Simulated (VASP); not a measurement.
Input of a VASP 6.6.1 run:

Contents of POSCAR:

```
AlN
1.0
    0.0000000000      2.1848906652      2.1848906652
    2.1848906652      0.0000000000      2.1848906652
    2.1848906652      2.1848906652      0.0000000000
Al N
1 1
Direct
    0.0000000000      0.0000000000      0.0000000000
    0.2500000000      0.2500000000      0.2500000000
```

The input INCAR.step1:

```
ALGO     = Normal         # electronic algorithm
EDIFF    = 1E-5           # SCF threshold, eV
ENCUT    = 660            # plane-wave cutoff, eV
GGA      = PE             # functional
GGA_COMPAT= False        
ISMEAR   = 0              # smearing method
LASPH    = True           # aspherical terms in the spheres
LCHARG   = False          # write CHGCAR
LREAL    = False          # projectors in reciprocal space
LWAVE    = True           # write WAVECAR
NBANDS   = 11             # bands
NELM     = 120            # most SCF steps
PREC     = Accurate       # precision mode
SIGMA    = 0.02           # smearing width, eV
```

Contents of INCAR.step2:

```
ALGO     = Normal         # electronic algorithm
EDIFF    = 1E-6           # SCF threshold, eV
ENCUT    = 660            # plane-wave cutoff, eV
GGA_COMPAT= False        
ISIF     = 2              # what is computed and relaxed
ISMEAR   = 0              # smearing method
ISTART   = 1            
LASPH    = True           # aspherical terms in the spheres
LCHARG   = False          # write CHGCAR
LMIXTAU  = True         
LREAL    = False          # projectors in reciprocal space
LWAVE    = False          # write WAVECAR
METAGGA  = R2SCAN         # meta-GGA
NBANDS   = 11             # bands
NELM     = 120            # most SCF steps
PREC     = Accurate       # precision mode
SIGMA    = 0.02           # smearing width, eV
```

File KPOINTS:

```
k-points
0
Gamma
  6 6 6
```

Potentials or basis: VASP PAW PBE potentials, release 64 (Al, N).

Run with:

```console
$ cat potpaw_PBE.64/Al/POTCAR potpaw_PBE.64/N/POTCAR > POTCAR
$ cp INCAR.step1 INCAR
$ mpirun -np 1 vasp_std > vasp.out
$ cp INCAR.step2 INCAR
$ mpirun -np 1 vasp_std > vasp.out
```

Question: Predict the band gap on the k mesh.

Answer: 3.93 eV (least direct gap 4.88 eV).

Question: What does it give for the pressure?

Answer: -0.4 GPa.

Caveat: the PAW data sets were made with another functional, which shifts forces and pressure a little. A k mesh can miss the band edges.

Time and hardware: the r2SCAN single point behind this (2 atoms in its input) took 45 s (wall time) on one MPI rank of Intel Xeon 8481C. The host was shared with other jobs, which can slow a run.
